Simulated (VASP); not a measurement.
A run of VASP 6.6.1 is set up as follows.

INCAR

```
SYSTEM = MgS
ALGO = Normal ; EDIFF = 1E-6
ENCUT = 600 ; GGA = PS
GGA_COMPAT = .FALSE. ; ISIF = 2
ISMEAR = 0 ; LASPH = .TRUE.
LCHARG = .FALSE. ; LREAL = .FALSE.
LWAVE = .FALSE. ; NBANDS = 11
NELM = 120 ; PREC = Accurate
SIGMA = 0.01
```

KPOINTS

```
k-points
0
G
  6 6 6
  0 0 0
```

Contents of POSCAR:

```
MgS
1.0
    0.0000000000      2.5652979395      2.6054028669
    2.5652979395      0.0000000000      2.6054028669
    2.5652979395      2.5652979395      0.0000000000
Mg S
1 1
Direct
    0.0000000000      0.0000000000      0.0000000000
    0.5000000000      0.5000000000      0.5000000000
```

Potentials or basis: VASP PAW PBE potentials, release 64 (Mg, S).

Run with:

```console
$ cat potpaw_PBE.64/Mg/POTCAR potpaw_PBE.64/S/POTCAR > POTCAR
$ mpirun -np 1 vasp_std > vasp.out
```

(1) Estimate the band gap on the k mesh.

(2) Predict the pressure.

## Answers

(1) 2.69 eV (least direct gap 3.76 eV).

(2) 1.0 GPa.

Caveat: the PAW data sets were made with another functional, which shifts forces and pressure a little.

Time and hardware: the PBEsol single point behind this (2 atoms in its input) took 17 s on one MPI rank of Intel Xeon 8481C. The host was shared with other jobs, which can slow a run.
